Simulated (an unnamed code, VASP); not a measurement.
# One calculation of InSb, two programs

```xyz
2
Lattice="0.0000 3.0216 3.0216 3.0216 0.0000 3.0216 3.0216 3.0216 0.0000" Properties=species:S:1:pos:R:3 pbc="T T T"
In    0.0000    0.0000    0.0000
Sb    3.0216    3.0216    3.0216
```

Alike in both runs: functional PBEsol; k mesh 5 × 5 × 5; occupations methfessel-paxton of order 1, width 0.025 eV; no spin polarisation.

The unnamed code relaxed the structure, and its values are those at the end. VASP's run is a single point on that final structure, the one shown.

```csv
,VASP,unnamed code
version,VASP 6.6.1,unnamed code
potentials or method,"VASP PAW PBE potentials, release 64 (In_d, Sb), cutoff 500 eV",PAW plane waves
valence electrons in the cell,18,28
```

```csv
,VASP,unnamed code,unnamed code less VASP
gap on the k mesh at the Fermi level (eV),none,none,-
pressure (GPa),0.0,0.0,-0.04
```

VASP's potentials were made for PBE, not for PBEsol. A gap of «none» marks a metal or a gap that the smearing closes. VASP's potentials hold 18 valence electrons a cell and the unnamed code's 28, so a difference there can come from the potentials and not from the codes.

The k mesh is coarse, so the values compare programs but aren't converged. Spin-orbit coupling is off throughout.

Cost of the runs:

|  | unnamed code | VASP |
| --- | --- | --- |
| wall time | 8.6 s | not given |
| run on | 1 thread | 1 core |
| processor | Arm Neoverse N1 | AMD EPYC 7R13 |
| launch command | `dft run input.yaml --threads 1 --pin off --max-ram 2560MiB --backend cpu --events-out ev --progress --plain --runs-dir out` | `mpirun -np 1 vasp_std > vasp.out` |

Each run was timed once on a host shared with other jobs, which can slow it. The unnamed code's time covers its whole relaxation, of 5 steps. The unnamed code was a development build.
